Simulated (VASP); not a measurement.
Write the native input for VASP 6.6.1 that does the following.

* Task: single point
* Functional: PBE
* Dispersion: D4
* Potentials or basis: VASP PAW PBE potentials, release 64 (I, Cu)
* Cutoff: 520 eV
* k mesh: 5 × 5 × 5
* Occupations: methfessel-paxton, width 0.025 eV
* Spin: non-collinear spin, zero start, spin-orbit coupling
* Starting moments: [[0, 0, 0], [0, 0, 0]] μB
* Dipole correction: no
* Further INCAR settings: ALGO = Normal; EDIFF = 1e-06; NBANDS = 30; ISYM = -1

The structure of CuI lies in POSCAR:

```
CuI
1.0
    0.0000000000      3.0315000000      3.0315000000
    3.0315000000      0.0000000000      3.0315000000
    3.0315000000      3.0315000000      0.0000000000
I Cu
1 1
Direct
    0.0008414976      0.0007412172     -0.0016094343
    0.7483194788      0.7485197097      0.7532137556
```

These files were run (other wordings do the same):

INCAR

```
PREC = Accurate
ENCUT = 520
EDIFF = 1E-6
ISMEAR = 1
SIGMA = 0.025
LREAL = False
LASPH = True
NELM = 200
ALGO = Normal
ISIF = 2
LWAVE = False
LCHARG = False
MAGMOM = 0 0 0 0 0 0
LORBIT = 11
LSORBIT = True
GGA_COMPAT = False
LORBMOM = True
LMAXMIX = 4
GGA = PE
IVDW = 13
NBANDS = 30
ISYM = -1
```

KPOINTS

```
Automatic mesh
0
Gamma
  5 5 5
```

Potentials or basis: VASP PAW PBE potentials, release 64 (I, Cu).

The run is started by

```sh
$ cat potpaw_PBE.64/I/POTCAR potpaw_PBE.64/Cu/POTCAR > POTCAR
$ mpirun -np 1 vasp_ncl > vasp.out
```

Results of the run:

| Quantity | Value |
| --- | --- |
| Pressure | -1.5 GPa |
| Largest force | 0.042 eV/Å |
| Net moment | 0.00 μB per cell |
| Valence electrons inside the program's atomic spheres | I 4.31; Cu 9.92 |
| Dispersion energy per atom | -0.365 eV |

Run time: 10 min on 1 thread of Intel Xeon 8259CL, on a shared host, peak memory 0.52 GiB.
